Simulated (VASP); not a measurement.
Write the native input for VASP 6.6.1 that does the following.

```yaml
Task: single point
Functional: PBE
Potentials_or_basis: VASP PAW PBE potentials, release 64 (Zr_sv, S)
Cutoff: 520 eV
k_mesh: 12 × 12 × 6
Occupations: gaussian, width 0.1 eV
Spin: no spin polarisation
Dipole_correction: no
Further_INCAR_settings: ALGO = Normal; EDIFF = 1e-06; NBANDS = 29
```

The structure of Zr2S3 lies in POSCAR:

```
Zr2S3
1.0
    4.6022672579     -1.7280559296      0.0014381173
    4.6022672579      1.7280559296      0.0014381173
   -2.5286816529      0.0000000000      6.1942305625
Zr S
2 3
Direct
    0.3383081614      0.3383081614      0.4907726425
    0.1612419065      0.1612419065      0.8827722986
    0.4590326883      0.4590326883      0.9007534938
    0.6406565759      0.6406565759      0.5712992210
    0.8109875366      0.8109875366      0.1972758055
```

These files were run (other wordings do the same):

INCAR

```
PREC = Accurate ; ENCUT = 520
EDIFF = 1E-6 ; ISMEAR = 0
SIGMA = 0.1 ; LREAL = False
LASPH = True ; NELM = 100
ALGO = Normal ; ISIF = 2
LWAVE = False ; LCHARG = False
GGA = PE ; NBANDS = 29
```

KPOINTS

```
regular mesh
0
Gamma
  12 12 6
```

Potentials or basis: VASP PAW PBE potentials, release 64 (Zr_sv, S).

Command:

```sh
$ cat potpaw_PBE.64/Zr_sv/POTCAR potpaw_PBE.64/S/POTCAR > POTCAR
$ mpirun -np 1 vasp_std > vasp.out
```

It gave:

| Property | Result |
| --- | --- |
| Pressure | 0.0 GPa |
| Largest force | 0.008 eV/Å |
| Band gap on the k mesh | zero (band 21 reaches 7.99 eV, above the bottom of band 22 at 7.81 eV) |

It took 14 min on 1 thread of Intel(R) Xeon(R) Platinum 8259CL CPU @ 2.50GHz (Skylake/Cascade Lake) (shared host), peak memory 0.66 GiB.
